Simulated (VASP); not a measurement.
Input of a VASP 6.6.1 run:

INCAR

```
SYSTEM = Nb6HN6
ALGO     = Normal         ! electronic algorithm
DIPOL    = 0.5 0.5 0.476
EDIFF    = 1E-6           ! SCF threshold, eV
ENCUT    = 520            ! plane-wave cutoff, eV
GGA      = PE             ! functional
GGA_COMPAT= .False.      
IDIPOL   = 3            
ISIF     = 2              ! what is computed and relaxed
ISMEAR   = 0              ! smearing method
IVDW     = 12             ! dispersion correction
LASPH    = .True.         ! aspherical terms in the spheres
LCHARG   = .True.         ! write CHGCAR
LDIPOL   = .True.       
LELF     = .True.         ! ELF
LREAL    = .False.        ! projectors in reciprocal space
LVACPOTAV= .True.       
LVHAR    = .True.       
LWAVE    = .False.        ! write WAVECAR
NBANDS   = 128            ! bands
NELM     = 120            ! most SCF steps
NELMDL   = -8           
PREC     = Accurate       ! precision mode
SIGMA    = 0.1            ! smearing width, eV
```

Contents of KPOINTS:

```
k-points
0
Gamma
  4 4 1
  0 0 0
```

POSCAR

```
Nb6HN6
1.0
    6.2011598392      0.0000000000      0.0000000000
   -3.1005799196      5.3703619537      0.0000000000
    0.0000000000      0.0000000000     24.3290322582
Nb N H
12 12 2
Direct
    0.1666666667      0.3333333333      0.3288252452
    0.1666666667      0.8333333333      0.3288252452
    0.6666666667      0.3333333333      0.3288252452
    0.6666666667      0.8333333333      0.3288252452
    0.5000000000      0.5000000000      0.4328825246
    0.5000000000      0.0000000000      0.4328825246
    0.0000000000      0.5000000000      0.4328825246
    0.0000000000      0.0000000000      0.4328825246
    0.8191941065      0.6616095990      0.5452933370
    0.8208820528      0.1586160049      0.5460499163
    0.3214049320      0.6613110804      0.5483764186
    0.3278880343      0.1644996333      0.5283954793
    0.3333333333      0.1666666667      0.3808538849
    0.3333333333      0.6666666667      0.3808538849
    0.8333333333      0.1666666667      0.3808538849
    0.8333333333      0.6666666667      0.3808538849
    0.6830259168      0.3406435554      0.4838649806
    0.6640544682      0.8325365617      0.4852310053
    0.1575981712      0.3438774663      0.4839215010
    0.1582713031      0.8141717866      0.4838755121
   -0.0083537163      0.4963878685      0.5818256063
   -0.0091090093     -0.0049298927      0.5779262272
    0.4945426840      0.5013533419      0.5797001938
    0.4948074442     -0.0059151830      0.5797488078
    0.1504438030      0.9194773330      0.6767049533
    0.1555059462      0.8463699240      0.7008207646
```

Potentials or basis: VASP PAW PBE potentials, release 64 (Nb_sv, N, H).

Command:

```console
$ cat potpaw_PBE.64/Nb_sv/POTCAR potpaw_PBE.64/N/POTCAR potpaw_PBE.64/H/POTCAR > POTCAR
$ mpirun -np 1 vasp_std > vasp.out
```

Predict the band gap on the k mesh.

zero (bands 109 and 110 overlap by 0.11 eV).

Estimate the largest force.

1.490 eV/Å.

Estimate the dispersion energy per atom.

-0.332 eV.

Forces in eV/Å, atoms in the order of the input:
```
Nb   0.009 -0.064  0.928
Nb  -0.052  0.045  0.930
Nb  -0.063 -0.033  0.964
Nb  -0.071 -0.033  0.394
Nb   0.109 -0.897  0.547
Nb  -0.696  0.548  0.521
Nb  -0.009 -0.024 -0.201
Nb   0.755  0.443  0.485
Nb   0.008 -0.008 -0.004
Nb  -0.013  0.004  0.004
Nb  -0.006  0.000  0.008
Nb   0.010 -0.006 -0.005
N    0.007 -0.004 -1.490
N   -0.097 -0.046 -0.961
N    0.013  0.122 -1.023
N    0.115 -0.053 -1.013
N   -0.008  0.001 -0.007
N   -0.008  0.002 -0.010
N   -0.003 -0.001 -0.004
N   -0.003  0.003 -0.006
N    0.014 -0.005 -0.015
N   -0.010  0.008 -0.020
N   -0.013  0.006 -0.004
N    0.011 -0.010 -0.018
H    0.013 -0.016  0.027
H   -0.011  0.018 -0.026
```

Run time: the PBE+D3(BJ) single point behind this (26 atoms in its input) needed 87 min on one MPI rank of AMD EPYC 9755. The host was shared, so the time is rough.
